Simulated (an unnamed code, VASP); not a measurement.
SnTe in VASP and in the unnamed code

```
Sn Te
1.0
     5.43593    0.00000    0.00000
    -2.71797    4.70766    0.00000
     0.00000    0.00000    6.52823
Sn Te
2 2
Direct
  0.33333 0.66667 0.95362
  0.66667 0.33333 0.45362
  0.33333 0.66667 0.42238
  0.66667 0.33333 0.92238
```

Alike in both runs: task electric field gradients; functional PBE; k mesh 9 × 9 × 5; occupations fermi-dirac, width 0.05 eV; no spin polarisation.

|  | VASP | unnamed code |
| --- | --- | --- |
| version | VASP 6.6.1 | unnamed code |
| potentials or method | VASP PAW PBE potentials, release 64 (Sn_d, Te), cutoff 400 eV | all-electron PAW with datasets made for the crystal, scalar-relativistic |

VASP gave:

| Property | Result |
| --- | --- |
| pressure (GPa) | 0.0 |
| size of Vzz on the site where it differs most (V/Å²) | 18.5 |

Which values does the unnamed code return?

Pressure (GPa): 0.0; size of Vzz on the site where it differs most (V/Å²): 20.9.

The unnamed code ran all-electron here, and VASP with PAW potentials.

Spin-orbit coupling is off throughout.

Time and hardware:

- unnamed code: 33 s of wall time on 1 thread (processor not recorded), started by `dft run input.yaml --threads 1 --pin off --max-ram 3072MiB --backend cpu --events-out ev --progress --plain --runs-dir out`.

Each run was timed once on a host shared with other jobs, which can slow it. A run may also have computed things that aren't shown. The unnamed code was a development build.
